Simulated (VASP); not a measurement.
Write the native input for VASP 6.6.1 that does the following.

| Property | Result |
| --- | --- |
| Task | single point |
| Functional | LDA |
| Potentials or basis | VASP PAW LDA potentials, release 64 (Ra_sv, Si) |
| Cutoff | 500 eV |
| k mesh | 8 × 8 × 8 |
| Occupations | gaussian, width 0.05 eV |
| Spin | no spin polarisation |
| Dipole correction | no |
| Further INCAR settings | ALGO = Normal; EDIFF = 1e-06; NBANDS = 14 |

The structure of RaSi lies in POSCAR:

```
RaSi
1.0
    4.1224972519      0.0000000000      0.0000000000
    0.0000000000      4.1224972519      0.0000000000
    0.0000000000      0.0000000000      4.1224972519
Ra Si
1 1
Direct
    0.0000000000      0.0000000000      0.0000000000
    0.5000000000      0.5000000000      0.5000000000
```

One way to write it, as run:

INCAR

```
SYSTEM = RaSi
PREC = Accurate
ENCUT = 500
EDIFF = 1E-6
ISMEAR = 0
SIGMA = 0.05
LREAL = .FALSE.
LASPH = .TRUE.
NELM = 120
ALGO = Normal
ISIF = 2
LWAVE = .FALSE.
LCHARG = .FALSE.
GGA = CA
NBANDS = 14
GGA_COMPAT = .FALSE.
```

KPOINTS

```
regular mesh
0
G
  8 8 8
  0 0 0
```

Potentials or basis: VASP PAW LDA potentials, release 64 (Ra_sv, Si).

Run with:

```console
$ cat potpaw_LDA.64/Ra_sv/POTCAR potpaw_LDA.64/Si/POTCAR > POTCAR
$ mpirun -np 1 vasp_std > vasp.out
```

It gave:

```
Pressure               : -2.6 GPa
Band gap on the k mesh : zero (bands 7 and 8 overlap by 2.93 eV)
```

Caveat: spin-orbit coupling is left out, which moves the levels of the heavy elements.

It took 46 s on 1 thread of Intel Xeon 8259CL, with other jobs on the host, peak memory 0.18 GiB.
